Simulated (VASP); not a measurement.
# Si3N4 (P6_3/m) in VASP: notebook

Si3N4 is run at these levels: PBE; tasks: single point.

Program: VASP 6.6.1. These are calculated values, not measurements. Logs are shortened: lines on timing, memory, paths and dates and some standing lists are left out, and cuts for length are marked.

## Step 1: The cell of the first run

The structure is hexagonal, space group P6_3/m (No. 176). The conventional cell has a = 7.617 Å, b = 7.617 Å, c = 3.001 Å, α = 90.00°, β = 90.00°, γ = 120.00°. Si (site symmetry m) has 4 N at 1.74 to 1.77 Å within 2.3 Å. Within 2.3 Å of N (site symmetry -6) lie 3 Si at 1.74 Å. Within 2.3 Å of N (site symmetry m) lie 3 Si at 1.75 to 1.77 Å.

## Step 2: Single point, PBE (z stretched by +3 %, then relaxed in part)

The input, INCAR:

```
PREC     = Accurate       # precision mode
ENCUT    = 520            # plane-wave cutoff, eV
EDIFF    = 1E-7           # SCF threshold, eV
ISMEAR   = -1             # smearing method
SIGMA    = 0.02           # smearing width, eV
LREAL    = False          # projectors in reciprocal space
LASPH    = True           # aspherical terms in the spheres
NELM     = 100            # most SCF steps
ALGO     = Normal         # electronic algorithm
ISIF     = 2              # what is computed and relaxed
LWAVE    = False          # write WAVECAR
LCHARG   = True           # write CHGCAR
GGA      = PE             # functional
LELF     = True           # ELF
LVHAR    = True         
NBANDS   = 45             # bands
```

The input, KPOINTS:

```
Automatic mesh
0
Gamma
  4 4 9
```

The input, POSCAR:

```
Si3N4
1.0
    7.6170000000      0.0000000000      0.0000000000
   -3.8085000000      6.5965155006      0.0000000000
    0.0000000000      0.0000000000      3.0008020000
Si N
6 8
Direct
    0.1745315609      0.7697890395      0.2500000000
    0.4047425213      0.1745315609      0.7500000000
    0.2302109605      0.4047425213      0.2500000000
    0.8254684391      0.2302109605      0.7500000000
    0.5952574787      0.8254684391      0.2500000000
    0.7697890395      0.5952574787      0.7500000000
    0.3333333333      0.6666666667      0.2500000000
    0.6666666667      0.3333333333      0.7500000000
    0.3298227352      0.0331543465      0.2500000000
    0.2966683887      0.3298227352      0.7500000000
    0.9668456535      0.2966683887      0.2500000000
    0.6701772648      0.9668456535      0.7500000000
    0.7033316113      0.6701772648      0.2500000000
    0.0331543465      0.7033316113      0.7500000000
```

Potentials or basis: VASP PAW PBE potentials, release 64 (Si, N).

On the command line:

```
> cat potpaw_PBE.64/Si/POTCAR potpaw_PBE.64/N/POTCAR > POTCAR
> mpirun -np 1 vasp_std > vasp.out
```

OUTCAR:

```text
PREC = Accurate
   ENCUT = 520
   EDIFF = 1E-7
   ISMEAR = -1
   LREAL = False
   LASPH = True
   NELM = 100
   ISIF = 2
   GGA = PE

 ion  position               nearest neighbor table
   1  0.175  0.770  0.250-   7 1.74   9 1.75  14 1.77  14 1.77   3 3.02   5 3.02   2 3.07   2 3.07
                             6 3.07   6 3.07
   2  0.405  0.175  0.750-   8 1.74  10 1.75   9 1.77   9 1.77   6 3.02   4 3.02   3 3.07   3 3.07
                             1 3.07   1 3.07
   3  0.230  0.405  0.250-   7 1.74  11 1.75  10 1.77  10 1.77   5 3.02   1 3.02   2 3.07   2 3.07
                             4 3.07   4 3.07
   4  0.825  0.230  0.750-   8 1.74  12 1.75  11 1.77  11 1.77   6 3.02   2 3.02   5 3.07   5 3.07
                             3 3.07   3 3.07
   5  0.595  0.825  0.250-   7 1.74  13 1.75  12 1.77  12 1.77   3 3.02   1 3.02   6 3.07   6 3.07
                             4 3.07   4 3.07
   6  0.770  0.595  0.750-   8 1.74  14 1.75  13 1.77  13 1.77   2 3.02   4 3.02   5 3.07   5 3.07
                             1 3.07   1 3.07
   7  0.333  0.667  0.250-   1 1.74   5 1.74   3 1.74
   8  0.667  0.333  0.750-   4 1.74   2 1.74   6 1.74
   9  0.330  0.033  0.250-   1 1.75   2 1.77   2 1.77
  10  0.297  0.330  0.750-   2 1.75   3 1.77   3 1.77
  11  0.967  0.297  0.250-   3 1.75   4 1.77   4 1.77
  12  0.670  0.967  0.750-   4 1.75   5 1.77   5 1.77
  13  0.703  0.670  0.250-   5 1.75   6 1.77   6 1.77
  14  0.033  0.703  0.750-   6 1.75   1 1.77   1 1.77

  LATTYP: Found a hexagonal cell.
 ALAT       =     7.6170000000
 C/A-ratio  =     0.3939611396

  Lattice vectors:

 A1 = (   7.6170000000,   0.0000000000,   0.0000000000)
 A2 = (  -3.8085000000,   6.5965155006,   0.0000000000)
 A3 = (   0.0000000000,   0.0000000000,   3.0008020000)

Analysis of symmetry for initial positions (statically):
=====================================================================
 Subroutine PRICEL returns:
 Original cell was already a primitive cell.

 Routine SETGRP: Setting up the symmetry group for a
 hexagonal supercell.

 Subroutine GETGRP returns: Found 12 space group operations
 (whereof  6 operations were pure point group operations)
 out of a pool of 24 trial point group operations.

The static configuration has the point symmetry S_6 .
 The point group associated with its full space group is C_6h.

Analysis of symmetry for dynamics (positions and initial velocities):
=====================================================================
 Subroutine PRICEL returns:
 Original cell was already a primitive cell.

 Routine SETGRP: Setting up the symmetry group for a
 hexagonal supercell.

 Subroutine GETGRP returns: Found 12 space group operations
 (whereof  6 operations were pure point group operations)
 out of a pool of 24 trial point group operations.

The dynamic configuration has the point symmetry S_6 .
 The point group associated with its full space group is C_6h.

 Subroutine INISYM returns: Found 12 space group operations
 (whereof  6 operations are pure point group operations),
 and found     1 'primitive' translations

----------------------------------------------------------------------------------------

                                     Primitive cell

  volume of cell :     150.7773

  direct lattice vectors                    reciprocal lattice vectors
     7.617000000  0.000000000  0.000000000     0.131285283  0.075797593  0.000000000
    -3.808500000  6.596515501  0.000000000     0.000000000  0.151595187  0.000000000
     0.000000000  0.000000000  3.000802000     0.000000000  0.000000000  0.333244246

  length of vectors
     7.617000000  7.617000000  3.000802000     0.151595187  0.151595187  0.333244246

  position of ions in fractional coordinates (direct lattice)
     0.174531561  0.769789039  0.250000000
     0.404742521  0.174531561  0.750000000
     0.230210961  0.404742521  0.250000000
     0.825468439  0.230210961  0.750000000
     0.595257479  0.825468439  0.250000000
     0.769789039  0.595257479  0.750000000
     0.333333333  0.666666667  0.250000000
     0.666666667  0.333333333  0.750000000
     0.329822735  0.033154346  0.250000000
     0.296668389  0.329822735  0.750000000
     0.966845654  0.296668389  0.250000000
     0.670177265  0.966845654  0.750000000
     0.703331611  0.670177265  0.250000000
     0.033154346  0.703331611  0.750000000

  ion indices of the primitive-cell ions
   primitive index   ion index
                 1           1
                 2           2
                 3           3
                 4           4
                 5           5
                 6           6
                 7           7
                 8           8
                 9           9
                10          10
                11          11
                12          12
                13          13
                14          14

----------------------------------------------------------------------------------------

 KPOINTS: Automatic mesh

Automatic generation of k-mesh.
 Grid dimensions read from file:
 generate k-points for:    4    4    9

 Generating k-lattice:

  Cartesian coordinates                     Fractional coordinates (reciprocal lattice)
     0.032821321  0.018949398  0.000000000     0.250000000  0.000000000  0.000000000
     0.000000000  0.037898797  0.000000000     0.000000000  0.250000000  0.000000000
     0.000000000  0.000000000  0.037027138     0.000000000  0.000000000  0.111111111

  Length of vectors
     0.037898797  0.037898797  0.037027138

  Shift w.r.t. Gamma in fractional coordinates (k-lattice)
     0.000000000  0.000000000  0.000000000

 Subroutine IBZKPT returns following result:
 ===========================================

 Found     20 irreducible k-points:

 Following reciprocal coordinates:
            Coordinates               Weight
  0.000000  0.000000  0.000000      1.000000
  0.250000  0.000000  0.000000      6.000000
  0.500000  0.000000  0.000000      3.000000
  0.250000  0.250000  0.000000      6.000000
  0.000000  0.000000  0.111111      2.000000
  0.250000  0.000000  0.111111     12.000000
[... 12 lines left out ...]
  0.500000  0.000000  0.444444      6.000000
  0.250000  0.250000  0.444444     12.000000
   k-points           NKPTS =     20   k-points in BZ     NKDIM =     20   number of bands    NBANDS=     45
   number of dos      NEDOS =    301   number of ions     NIONS =     14
   total plane-waves  NPLWV =  86400
   dimension x,y,z NGX =    60 NGY =   60 NGZ =   24
   dimension x,y,z NGXF=   120 NGYF=  120 NGZF=   48
   ions per type =               6   8
   NGX,Y,Z   is equivalent  to a cutoff of  13.10, 13.10, 13.30 a.u.
   NGXF,Y,Z  is equivalent  to a cutoff of  26.19, 26.19, 26.59 a.u.
 SYSTEM =  unknown system
   PREC   = accura    normal or accurate (medium, high low for compatibility)
   ISTART =      0    job   : 0-new  1-cont  2-samecut
   ICHARG =      2    charge: 1-file 2-atom 10-const
   ISPIN  =      1    spin polarized calculation?
   LNONCOLLINEAR =      F non collinear calculations
   LSORBIT =      F    spin-orbit coupling
   LASPH  =      T    aspherical Exc in radial PAW
   ENCUT  =  520.0 eV  38.22 Ry    6.18 a.u.  14.16 14.16  5.58*2*pi/ulx,y,z
   NELM   =    100;   NELMIN=  2; NELMDL= -5     # of ELM steps
   EDIFF  = 0.1E-06   stopping-criterion for ELM
   LREAL  =      F    real-space projection
   EDIFFG = 0.1E-05   stopping-criterion for IOM
   NSW    =      0    number of steps for IOM
   IBRION =     -1    ionic relax: 0-MD 1-quasi-New 2-CG
   NFREE  =      0    steps in history (QN), initial steepest desc. (CG)
   ISIF   =      2    stress and relaxation
   ISYM   =      2    0-nonsym 1-usesym 2-fastsym
   POTIM  = 0.5000    time-step for ionic-motion
   TEBEG  =    0.0;   TEEND  =   0.0 temperature during run
   PSTRESS=    0.0 pullay stress
   NELECT =      64.0000    total number of electrons
   NUPDOWN=      -1.0000    fix difference up-down
   EMIN   =  10.00;   EMAX   =-10.00  energy-range for DOS
   EFERMI =   0.00;   METHOD = LEGACY
   ISMEAR =    -1;   SIGMA  =   0.02  broadening in eV -4-tet -1-fermi 0-gaus
   EFERMI_NEDOS =   21; number of points for ismear=-14 and -15
   IALGO  =     38    algorithm
   IMIX   =      4    mixing-type and parameters
     AMIX     =   0.40;   BMIX     =  1.00
     AMIX_MAG =   1.60;   BMIX_MAG =  1.00
  volume/ion in A,a.u.               =      10.77        72.68
  Fermi-wavevector in a.u.,A,eV,Ry     =   1.230334  2.324993 20.595419  1.513721
  Thomas-Fermi vector in A             =   2.365186
   LORBIT       =      0    0 simple, 1 ext, 2 COOP (PROOUT), +10 PAW based schemes
   GGA     = PE    functional components
   LHFCALC =     F    Hartree Fock is set to
   AEXX    =    0.0000 exact exchange contribution
   IVDW    =     0    specifies the selected vdW correction
   LEPSILON=     F    determine dielectric tensor
   LRPA    =     F    only Hartree local field effects (RPA)
 non-spin polarized calculation
  energy-cutoff  :      520.00
  volume of cell :      150.78
 maximum number of plane-waves:      4094
 NGX is ok and might be reduce to    60

 number of electron      64.0000008 magnetization

 Free energy of the ion-electron system (eV)
  ---------------------------------------------------
  ext. energy  EPLUGINS =         0.00000000
  ---------------------------------------------------
  free energy    TOTEN  =      -114.40196696 eV

  energy without entropy =     -114.40196696  energy(sigma->0) =     -114.40196696

 E-fermi :   6.8716     XC(G=0): -10.6608

 val. band max:        6.4328072797   @ k =   0.0000   0.0000   0.2222
 cond. band min:      10.1386762438   @ k =   0.0000   0.0000   0.0000
 fundamental gap:      3.7058689641
 Fermi energy:         6.8716219364

 k-point     1 :       0.0000    0.0000    0.0000
  band No.  band energies     occupation
      1     -11.5360      2.00000
      2     -10.0965      2.00000
      3     -10.0965      2.00000
      4      -9.5046      2.00000
      5      -9.3041      2.00000
      6      -9.3041      2.00000
[... 36 lines left out ...]
     43      14.7902      0.00000
     44      15.6848      0.00000

 k-point     2 :       0.2500    0.0000    0.0000
  band No.  band energies     occupation
      1     -11.4027      2.00000
      2     -10.4296      2.00000
      3     -10.1864      2.00000
      4      -9.8044      2.00000
      5      -9.1055      2.00000
      6      -8.7241      2.00000
[... 36 lines left out ...]
     43      14.6271      0.00000
     44      14.8410      0.00000

 k-point     3 :       0.5000    0.0000    0.0000
  band No.  band energies     occupation
      1     -11.0821      2.00000
      2     -10.9300      2.00000
      3     -10.2554      2.00000
      4      -9.8535      2.00000
      5      -8.8884      2.00000
      6      -8.4329      2.00000
[... 788 lines left out ...]
     43      13.7856      0.00000
     44      13.9603      0.00000

 k-point    20 :       0.2500    0.2500    0.4444
  band No.  band energies     occupation
      1      -9.4380      2.00000
      2      -9.2234      2.00000
      3      -8.8691      2.00000
      4      -8.6041      2.00000
      5      -8.4730      2.00000
      6      -8.3441      2.00000
[... 36 lines left out ...]
     43      13.9997      0.00000
     44      14.1279      0.00000
 [bands above 44 left out]

------------------------ aborting loop because EDIFF is reached ----------------------------------------

  FORCE on cell =-STRESS in cart. coord.  units (eV):
  Direction    XX          YY          ZZ          XY          YZ          ZX
  --------------------------------------------------------------------------------------
  -------------------------------------------------------------------------------------
  Total        0.5277504      0.5277504    -10.8705192      0.0000001      0.0000000      0.0000000
  in kB        5.6079391      5.6079391   -115.5114369      0.0000005      0.0000000      0.0000000
  external PRESSURE =     -34.7651862 kB  Pullay stress =       0.0000000 kB

 VOLUME and BASIS-vectors are now :
 -----------------------------------------------------------------------------
  energy-cutoff  :      520.00
  volume of cell :      150.78
      direct lattice vectors                 reciprocal lattice vectors
     7.617000000  0.000000000  0.000000000     0.131285283  0.075797593  0.000000000
    -3.808500000  6.596515501  0.000000000     0.000000000  0.151595187  0.000000000
     0.000000000  0.000000000  3.000802000     0.000000000  0.000000000  0.333244246

 POSITION                                       TOTAL-FORCE (eV/Angst)
 -----------------------------------------------------------------------------------
     -1.60233      5.07793      0.75020         0.006745      0.001122     -0.000000
      2.41822      1.15130      2.25060         0.002401      0.006402     -0.000000
      0.21205      2.66989      0.75020        -0.004344      0.005280     -0.000000
      5.41083      1.51859      2.25060        -0.006745     -0.001122     -0.000000
      1.39028      5.44522      0.75020        -0.002401     -0.006402     -0.000000
      3.59645      3.92663      2.25060         0.004344     -0.005280      0.000000
     -0.00000      4.39768      0.75020        -0.000000     -0.000000     -0.000000
      3.80850      2.19884      2.25060        -0.000000     -0.000000      0.000000
      2.38599      0.21870      0.75020         0.009118      0.007129     -0.000000
      1.00359      2.17568      2.25060        -0.001615      0.011461     -0.000000
      6.23460      1.95698      0.75020        -0.010733      0.004331     -0.000000
      1.42251      6.37781      2.25060        -0.009118     -0.007129      0.000000
      2.80491      4.42083      0.75020         0.001615     -0.011461      0.000000
     -2.42610      4.63954      2.25060         0.010733     -0.004331     -0.000000
 -----------------------------------------------------------------------------------
    total drift:                               -0.000000      0.000000      0.000000

  FREE ENERGIE OF THE ION-ELECTRON SYSTEM (eV)
  ---------------------------------------------------
  free  energy   TOTEN  =      -114.4019669644 eV

  energy  without entropy=     -114.4019669644  energy(sigma->0) =     -114.40196696
```

Run time: 2.6 min. Hardware: 1 thread of Intel Xeon 8481C, shared host; peak memory 0.32 GiB.

Results:

```
Free energy            : -114.4020 eV
Pressure               : -3.5 GPa
Largest force          : 0.012 eV/Å
Band gap on the k mesh : 3.71 eV (least direct gap 4.07 eV)
```

Forces on the atoms (eV/Å):
```
Si   0.007  0.001  0.000
Si   0.002  0.006  0.000
Si  -0.004  0.005  0.000
Si  -0.007 -0.001  0.000
Si  -0.002 -0.006  0.000
Si   0.004 -0.005  0.000
N    0.000  0.000  0.000
N    0.000  0.000  0.000
N    0.009  0.007  0.000
N   -0.002  0.011  0.000
N   -0.011  0.004  0.000
N   -0.009 -0.007  0.000
N    0.002 -0.011  0.000
N    0.011 -0.004  0.000
```

Caveat: the cell differs from its parent crystal (z stretched by +3 %, then relaxed in part); the stress differs along the axes, from -12 to 1 GPa. A k mesh can miss the band edges.

## Step 3: Single point, PBE (10.87 Å³/atom)

This run uses another cell than the first one, of 10.87 Å³/atom.

The input, INCAR:

```
SYSTEM = Si3N4
PREC = Accurate
ENCUT = 520
EDIFF = 1E-6
ISMEAR = -1
SIGMA = 0.02
LREAL = .False.
LASPH = .True.
NELM = 100
ALGO = Normal
ISIF = 2
LWAVE = .False.
LCHARG = .False.
GGA = PE
NBANDS = 45
```

The input, KPOINTS:

```
Automatic mesh
0
Gamma
  4 4 9
  0 0 0
```

The input, POSCAR:

```
Si3N4
1.0
    7.7172351789      0.0000000000      0.0000000000
   -3.8586175894      6.6833217119      0.0000000000
    0.0000000000      0.0000000000      2.9517386071
Si N
6 8
Direct
    0.1760365599      0.7700689974      0.2500000000
    0.4059675624      0.1760365599      0.7500000000
    0.2299310026      0.4059675624      0.2500000000
    0.8239634401      0.2299310026      0.7500000000
    0.5940324376      0.8239634401      0.2500000000
    0.7700689974      0.5940324376      0.7500000000
    0.3333333333      0.6666666667      0.2500000000
    0.6666666667      0.3333333333      0.7500000000
    0.3302741296      0.0321363699      0.2500000000
    0.2981377597      0.3302741296      0.7500000000
    0.9678636301      0.2981377597      0.2500000000
    0.6697258704      0.9678636301      0.7500000000
    0.7018622403      0.6697258704      0.2500000000
    0.0321363699      0.7018622403      0.7500000000
```

Potentials or basis: VASP PAW PBE potentials, release 64 (Si, N).

On the command line:

```
> cat potpaw_PBE.64/Si/POTCAR potpaw_PBE.64/N/POTCAR > POTCAR
> mpirun -np 1 vasp_std > vasp.out
```

It took 2.4 min on 1 thread of Intel Xeon 8481C, shared host; peak memory 0.32 GiB.

The run converged. Its results:

* Free energy: -114.4858 eV
* Pressure: -5.3 GPa
* Largest force: 0.021 eV/Å
* Band gap on the k mesh: 4.15 eV (least direct gap 4.33 eV)

Forces in eV/Å, atoms in the order of the input:
```
Si   0.008  0.020  0.000
Si  -0.013  0.016  0.000
Si  -0.021 -0.003  0.000
Si  -0.008 -0.020  0.000
Si   0.013 -0.016  0.000
Si   0.021  0.003  0.000
N    0.000  0.000  0.000
N    0.000  0.000  0.000
N   -0.002 -0.021  0.000
N    0.017 -0.012  0.000
N    0.019  0.009  0.000
N    0.002  0.021  0.000
N   -0.017  0.012  0.000
N   -0.019 -0.009  0.000
```

Stress tensor (GPa, compression positive):
```
-5.03  0.00  0.00
 0.00 -5.03  0.00
 0.00  0.00 -5.95
```

Levels at points of the mesh, in eV from the valence-band top:
| k point | band 29 | band 30 | band 31 | band 32 | band 33 | band 34 | band 35 | band 36 |
| --- | --- | --- | --- | --- | --- | --- | --- | --- |
| (0.00, 0.00, 0.00) | -1.22 | -0.43 | -0.38 | -0.19 | 4.15 | 4.39 | 4.64 | 4.64 |
| (0.50, 0.00, 0.00) | -1.28 | -0.74 | -0.31 | -0.24 | 4.38 | 4.49 | 4.66 | 5.01 |

Caveat: the cell stands under tension.
